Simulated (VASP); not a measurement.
# H6PtC2 (Fm-3m) in VASP: notebook

H6PtC2 is run at these levels: PBE; tasks: single point.

Program: VASP 6.6.1. These are calculated values, not measurements. Logs are shortened: lines on timing, memory, paths and dates and some standing lists are left out, and cuts for length are marked.

## Step 1: The cell of the first run

It takes space group Fm-3m (No. 225, cubic). Conventional cell: a = 6.675 Å, b = 6.675 Å, c = 6.675 Å, α = 90.00°, β = 90.00°, γ = 90.00°. H (site symmetry 4mm) has 1 Pt at 1.49 Å within 2.0 Å. Pt (site symmetry m-3m) has 6 H at 1.49 Å within 2.0 Å. Within 3.1 Å of C (site symmetry -43m) lie 12 H at 2.37 Å and 4 Pt at 2.89 Å.

The cell was generated, and may not be a known phase.

## Step 2: Single point, PBE

Contents of INCAR:

```
  PREC = Accurate
  ENCUT = 600
  EDIFF = 1E-6
  ISMEAR = 0
  SIGMA = 0.1
  LREAL = F
  LASPH = T
  NELM = 120
  ALGO = Normal
  ISIF = 2
  LWAVE = F
  LCHARG = F
  GGA = PE
  NBANDS = 22
  GGA_COMPAT = F
```

Contents of KPOINTS:

```
regular mesh
0
Gamma
  4 4 4
```

Contents of POSCAR:

```
H6PtC2
1.0
    0.0000000000      3.3376368900      3.3376368900
    3.3376368900      0.0000000000      3.3376368900
    3.3376368900      3.3376368900      0.0000000000
H Pt C
6 1 2
Direct
    0.7771799000      0.2228201000      0.7771799000
    0.2228201000      0.2228201000      0.7771799000
    0.7771799000      0.7771799000      0.2228201000
    0.2228201000      0.7771799000      0.2228201000
    0.2228201000      0.7771799000      0.7771799000
    0.7771799000      0.2228201000      0.2228201000
    0.0000000000      0.0000000000      0.0000000000
    0.2500000000      0.2500000000      0.2500000000
    0.7500000000      0.7500000000      0.7500000000
```

Potentials or basis: VASP PAW PBE potentials, release 64 (H, Pt, C).

The run is started by

```console
$ cat potpaw_PBE.64/H/POTCAR potpaw_PBE.64/Pt/POTCAR potpaw_PBE.64/C/POTCAR > POTCAR
$ mpirun -np 1 vasp_std > vasp.out
```

OUTCAR:

```text
PREC = Accurate
   ENCUT = 600
   EDIFF = 1E-6
   ISMEAR = 0
   LREAL = F
   LASPH = T
   NELM = 120
   ISIF = 2
   GGA = PE

 ion  position               nearest neighbor table
   1  0.777  0.223  0.777-   7 1.49
   2  0.223  0.223  0.777-   7 1.49
   3  0.777  0.777  0.223-   7 1.49
   4  0.223  0.777  0.223-   7 1.49
   5  0.223  0.777  0.777-   7 1.49
   6  0.777  0.223  0.223-   7 1.49
   7  0.000  0.000  0.000-   1 1.49   2 1.49   3 1.49   4 1.49   5 1.49   6 1.49
   8  0.250  0.250  0.250-
   9  0.750  0.750  0.750-

  LATTYP: Found a face centered cubic cell.
 ALAT       =     6.6752737800

  Lattice vectors:

 A1 = (   0.0000000000,   3.3376368900,   3.3376368900)
 A2 = (   3.3376368900,   0.0000000000,   3.3376368900)
 A3 = (   3.3376368900,   3.3376368900,   0.0000000000)

Analysis of symmetry for initial positions (statically):
=====================================================================
 Subroutine PRICEL returns:
 Original cell was already a primitive cell.

 Routine SETGRP: Setting up the symmetry group for a
 face centered cubic supercell.

 Subroutine GETGRP returns: Found 48 space group operations
 (whereof 48 operations were pure point group operations)
 out of a pool of 48 trial point group operations.

The static configuration has the point symmetry O_h .

Analysis of symmetry for dynamics (positions and initial velocities):
=====================================================================
 Subroutine PRICEL returns:
 Original cell was already a primitive cell.

 Routine SETGRP: Setting up the symmetry group for a
 face centered cubic supercell.

 Subroutine GETGRP returns: Found 48 space group operations
 (whereof 48 operations were pure point group operations)
 out of a pool of 48 trial point group operations.

The dynamic configuration has the point symmetry O_h .

 Subroutine INISYM returns: Found 48 space group operations
 (whereof 48 operations are pure point group operations),
 and found     1 'primitive' translations

----------------------------------------------------------------------------------------

                                     Primitive cell

  volume of cell :      74.3613

  direct lattice vectors                    reciprocal lattice vectors
     0.000000000  3.337636890  3.337636890    -0.149806590  0.149806590  0.149806590
     3.337636890  0.000000000  3.337636890     0.149806590 -0.149806590  0.149806590
     3.337636890  3.337636890  0.000000000     0.149806590  0.149806590 -0.149806590

  length of vectors
     4.720131356  4.720131356  4.720131356     0.259472625  0.259472625  0.259472625

  position of ions in fractional coordinates (direct lattice)
     0.777179900  0.222820100  0.777179900
     0.222820100  0.222820100  0.777179900
     0.777179900  0.777179900  0.222820100
     0.222820100  0.777179900  0.222820100
     0.222820100  0.777179900  0.777179900
     0.777179900  0.222820100  0.222820100
     0.000000000  0.000000000  0.000000000
     0.250000000  0.250000000  0.250000000
     0.750000000  0.750000000  0.750000000

  ion indices of the primitive-cell ions
   primitive index   ion index
                 1           1
                 2           2
                 3           3
                 4           4
                 5           5
                 6           6
                 7           7
                 8           8
                 9           9

----------------------------------------------------------------------------------------

 KPOINTS: regular mesh

Automatic generation of k-mesh.
 Grid dimensions read from file:
 generate k-points for:    4    4    4

 Generating k-lattice:

  Cartesian coordinates                     Fractional coordinates (reciprocal lattice)
    -0.037451647  0.037451647  0.037451647     0.250000000  0.000000000  0.000000000
     0.037451647 -0.037451647  0.037451647     0.000000000  0.250000000  0.000000000
     0.037451647  0.037451647 -0.037451647     0.000000000  0.000000000  0.250000000

  Length of vectors
     0.064868156  0.064868156  0.064868156

  Shift w.r.t. Gamma in fractional coordinates (k-lattice)
     0.000000000  0.000000000  0.000000000

 Subroutine IBZKPT returns following result:
 ===========================================

 Found      8 irreducible k-points:

 Following reciprocal coordinates:
            Coordinates               Weight
  0.000000  0.000000  0.000000      1.000000
  0.250000  0.000000  0.000000      8.000000
  0.500000  0.000000  0.000000      4.000000
  0.250000  0.250000  0.000000      6.000000
  0.500000  0.250000  0.000000     24.000000
 -0.250000  0.250000  0.000000     12.000000
  0.500000  0.500000  0.000000      3.000000
 -0.250000  0.500000  0.250000      6.000000
   k-points           NKPTS =      8   k-points in BZ     NKDIM =      8   number of bands    NBANDS=     22
   number of dos      NEDOS =    301   number of ions     NIONS =      9
   total plane-waves  NPLWV =  64000
   dimension x,y,z NGX =    40 NGY =   40 NGZ =   40
   dimension x,y,z NGXF=    80 NGYF=   80 NGZF=   80
   ions per type =               6   1   2
   NGX,Y,Z   is equivalent  to a cutoff of  14.09, 14.09, 14.09 a.u.
   NGXF,Y,Z  is equivalent  to a cutoff of  28.18, 28.18, 28.18 a.u.
 SYSTEM =  unknown system
   PREC   = accura    normal or accurate (medium, high low for compatibility)
   ISTART =      0    job   : 0-new  1-cont  2-samecut
   ICHARG =      2    charge: 1-file 2-atom 10-const
   ISPIN  =      1    spin polarized calculation?
   LNONCOLLINEAR =      F non collinear calculations
   LSORBIT =      F    spin-orbit coupling
   LASPH  =      T    aspherical Exc in radial PAW
   ENCUT  =  600.0 eV  44.10 Ry    6.64 a.u.   9.43  9.43  9.43*2*pi/ulx,y,z
   NELM   =    120;   NELMIN=  2; NELMDL= -5     # of ELM steps
   EDIFF  = 0.1E-05   stopping-criterion for ELM
   LREAL  =      F    real-space projection
   EDIFFG = 0.1E-04   stopping-criterion for IOM
   NSW    =      0    number of steps for IOM
   IBRION =     -1    ionic relax: 0-MD 1-quasi-New 2-CG
   NFREE  =      0    steps in history (QN), initial steepest desc. (CG)
   ISIF   =      2    stress and relaxation
   ISYM   =      2    0-nonsym 1-usesym 2-fastsym
   POTIM  = 0.5000    time-step for ionic-motion
   TEBEG  =    0.0;   TEEND  =   0.0 temperature during run
   PSTRESS=    0.0 pullay stress
   NELECT =      24.0000    total number of electrons
   NUPDOWN=      -1.0000    fix difference up-down
   EMIN   =  10.00;   EMAX   =-10.00  energy-range for DOS
   EFERMI =   0.00;   METHOD = LEGACY
   ISMEAR =     0;   SIGMA  =   0.10  broadening in eV -4-tet -1-fermi 0-gaus
   EFERMI_NEDOS =   21; number of points for ismear=-14 and -15
   IALGO  =     38    algorithm
   IMIX   =      4    mixing-type and parameters
     AMIX     =   0.40;   BMIX     =  1.00
     AMIX_MAG =   1.60;   BMIX_MAG =  1.00
  volume/ion in A,a.u.               =       8.26        55.76
  Fermi-wavevector in a.u.,A,eV,Ry     =   1.122956  2.122080 17.157364  1.261031
  Thomas-Fermi vector in A             =   2.259619
   LORBIT       =      0    0 simple, 1 ext, 2 COOP (PROOUT), +10 PAW based schemes
   GGA     = PE    functional components
   LHFCALC =     F    Hartree Fock is set to
   AEXX    =    0.0000 exact exchange contribution
   IVDW    =     0    specifies the selected vdW correction
   LEPSILON=     F    determine dielectric tensor
   LRPA    =     F    only Hartree local field effects (RPA)
 non-spin polarized calculation
 Gauss-broadening in eV      SIGMA  =   0.10
  energy-cutoff  :      600.00
  volume of cell :       74.36
 maximum number of plane-waves:      2502
 NGX is ok and might be reduce to    40

 number of electron      23.9999999 magnetization

 Free energy of the ion-electron system (eV)
  ---------------------------------------------------
  ext. energy  EPLUGINS =         0.00000000
  ---------------------------------------------------
  free energy    TOTEN  =       -27.17793943 eV

  energy without entropy =      -27.13220016  energy(sigma->0) =      -27.15506980

 E-fermi :   2.7559     XC(G=0):  -9.7304

 val. band max:        2.6962980679   @ k =  -0.2500   0.2500   0.0000
 cond. band min:       2.7955711981   @ k =   0.2500   0.2500   0.0000
 fundamental gap:      0.0992731302
 Fermi energy:         2.7559070392

 k-point     1 :       0.0000    0.0000    0.0000
  band No.  band energies     occupation
      1      -9.6897      2.00000
      2      -5.9580      2.00000
      3      -5.7049      2.00000
      4      -5.7049      2.00000
      5      -2.4802      2.00000
      6      -2.4802      2.00000
[... 14 lines left out ...]
     21      15.1713      0.00000
     22      15.1713      0.00000

 k-point     2 :       0.2500    0.0000    0.0000
  band No.  band energies     occupation
      1      -9.1845      2.00000
      2      -6.4611      2.00000
      3      -5.7685      2.00000
      4      -5.7685      2.00000
      5      -3.3967      2.00000
      6      -2.3362      2.00000
[... 14 lines left out ...]
     21      13.4780      0.00000
     22      15.6313      0.00000

 k-point     3 :       0.5000    0.0000    0.0000
  band No.  band energies     occupation
      1      -8.1824      2.00000
      2      -7.4013      2.00000
      3      -5.8344      2.00000
      4      -5.8344      2.00000
      5      -4.4427      2.00000
      6      -2.0623      2.00000
[... 14 lines left out ...]
     21      13.2434      0.00000
     22      14.9554      0.00000
[... 76 lines left out ...]
 k-point     7 :       0.5000    0.5000    0.0000
  band No.  band energies     occupation
      1      -7.5845      2.00000
      2      -6.8542      2.00000
      3      -6.6201      2.00000
      4      -5.6009      2.00000
      5      -5.5660      2.00000
      6      -2.2034      2.00000
[... 14 lines left out ...]
     21      13.3853      0.00000
     22      13.3853      0.00000

 k-point     8 :      -0.2500    0.5000    0.2500
  band No.  band energies     occupation
      1      -7.2616      2.00000
      2      -7.2616      2.00000
      3      -6.1899      2.00000
      4      -6.1238      2.00000
      5      -5.5851      2.00000
      6      -2.1428      2.00000
[... 14 lines left out ...]
     21      13.6770      0.00000
     22      14.8952      0.00000

------------------------ aborting loop because EDIFF is reached ----------------------------------------

  FORCE on cell =-STRESS in cart. coord.  units (eV):
  Direction    XX          YY          ZZ          XY          YZ          ZX
  --------------------------------------------------------------------------------------
  -------------------------------------------------------------------------------------
  Total        9.6160186      9.6160186      9.6160186      0.0000000      0.0000000      0.0000000
  in kB      207.1851483    207.1851483    207.1851483      0.0000000      0.0000000      0.0000000
  external PRESSURE =     207.1851483 kB  Pullay stress =       0.0000000 kB

 VOLUME and BASIS-vectors are now :
 -----------------------------------------------------------------------------
  energy-cutoff  :      600.00
  volume of cell :       74.36
      direct lattice vectors                 reciprocal lattice vectors
     0.000000000  3.337636890  3.337636890    -0.149806590  0.149806590  0.149806590
     3.337636890  0.000000000  3.337636890     0.149806590 -0.149806590  0.149806590
     3.337636890  3.337636890  0.000000000     0.149806590  0.149806590 -0.149806590

 POSITION                                       TOTAL-FORCE (eV/Angst)
 -----------------------------------------------------------------------------------
      3.33764      5.18789      3.33764        -0.000000     -4.101657     -0.000000
      3.33764      3.33764      1.48739        -0.000000      0.000000      4.101657
      3.33764      3.33764      5.18789        -0.000000      0.000000     -4.101657
      3.33764      1.48739      3.33764        -0.000000      4.101657     -0.000000
      5.18789      3.33764      3.33764        -4.101657      0.000000     -0.000000
      1.48739      3.33764      3.33764         4.101657      0.000000     -0.000000
      0.00000      0.00000      0.00000        -0.000000      0.000000     -0.000000
      1.66882      1.66882      1.66882        -0.000000     -0.000000     -0.000000
      5.00646      5.00646      5.00646        -0.000000     -0.000000      0.000000
 -----------------------------------------------------------------------------------
    total drift:                               -0.000000      0.000000      0.000000

  FREE ENERGIE OF THE ION-ELECTRON SYSTEM (eV)
  ---------------------------------------------------
  free  energy   TOTEN  =       -27.1779394332 eV

  energy  without entropy=      -27.1322001626  energy(sigma->0) =      -27.15506980
```

Run time: 30 s. Hardware: 1 thread of Intel Xeon (Emerald Rapids), shared host; peak memory 0.24 GiB.

What came out:

```yaml
Free_energy: -27.1779 eV
Pressure: 20.7 GPa
Largest_force: 4.102 eV/Å
Band_gap_on_the_k_mesh: zero (bands 12 and 13 overlap by 0.50 eV)
```

Forces on the atoms (eV/Å):
```
H    0.000 -4.102  0.000
H    0.000  0.000  4.102
H    0.000  0.000 -4.102
H    0.000  4.102  0.000
H   -4.102  0.000  0.000
H    4.102  0.000  0.000
Pt   0.000  0.000  0.000
C    0.000  0.000  0.000
C    0.000  0.000  0.000
```

Caveat: the k points lie up to 0.41 Å⁻¹ apart, too coarse for converged energies and pressures of a metal; spin-orbit coupling is left out, which moves the levels of the heavy elements; forces of over 1 eV/Å act on the atoms, so gaps and moduli don't describe the material at rest.

## Step 3: Single point, PBE

This run uses another cell than the first one, of 5.63 Å³/atom.

Contents of INCAR:

```
SYSTEM = H6PtC2
PREC = Accurate
ENCUT = 600
EDIFF = 1E-6
ISMEAR = 1
SIGMA = 0.1
LREAL = .FALSE.
LASPH = .TRUE.
NELM = 120
ALGO = Normal
ISIF = 2
LWAVE = .FALSE.
LCHARG = .FALSE.
GGA = PE
NBANDS = 22
GGA_COMPAT = .FALSE.
```

Contents of KPOINTS:

```
Automatic mesh
0
G
  12 12 12
  0 0 0
```

Contents of POSCAR:

```
H6PtC2
1.0
    0.0000000000      2.9365267838      2.9365267838
    2.9365267838      0.0000000000      2.9365267838
    2.9365267838      2.9365267838      0.0000000000
H Pt C
6 1 2
Direct
    0.6910407977      0.3089592023      0.6910407977
    0.3089592023      0.3089592023      0.6910407977
    0.6910407977      0.6910407977      0.3089592023
    0.3089592023      0.6910407977      0.3089592023
    0.3089592023      0.6910407977      0.6910407977
    0.6910407977      0.3089592023      0.3089592023
    0.0000000000      0.0000000000      0.0000000000
    0.2500000000      0.2500000000      0.2500000000
    0.7500000000      0.7500000000      0.7500000000
```

Potentials or basis: VASP PAW PBE potentials, release 64 (H, Pt, C).

The run is started by

```console
$ cat potpaw_PBE.64/H/POTCAR potpaw_PBE.64/Pt/POTCAR potpaw_PBE.64/C/POTCAR > POTCAR
$ mpirun -np 1 vasp_std > vasp.out
```

It took 2 min on 1 thread of AMD EPYC (Zen 3), shared host; peak memory 0.24 GiB.

It converged, with:

```yaml
Free_energy: -30.1646 eV
Pressure: -0.1 GPa
Largest_force: 0.006 eV/Å
Band_gap_on_the_k_mesh: zero (bands 12 and 13 overlap by 1.71 eV)
```

Forces in eV/Å, atoms in the order of the input:
```
H    0.000 -0.006  0.000
H    0.000  0.000  0.006
H    0.000  0.000 -0.006
H    0.000  0.006  0.000
H   -0.006  0.000  0.000
H    0.006  0.000  0.000
Pt   0.000  0.000  0.000
C    0.000  0.000  0.000
C    0.000  0.000  0.000
```

Levels at points of the mesh, in eV from the Fermi level:
```csv
k point,band 9,band 10,band 11,band 12,band 13,band 14,band 15,band 16
"(0.00, 0.00, 0.00)",-3.27,-3.27,-3.27,-0.43,-0.43,-0.43,0.63,0.63
"(0.50, 0.00, 0.00)",-3.39,-3.39,-2.30,0.07,0.07,0.94,2.60,2.60
"(0.50, 0.50, 0.00)",-4.77,-2.45,-1.96,-0.11,0.79,1.38,1.38,3.23
```

Caveat: spin-orbit coupling is left out, which moves the levels of the heavy elements.

The gap in the log of VASP goes by the Fermi energy; the results here count the filled bands.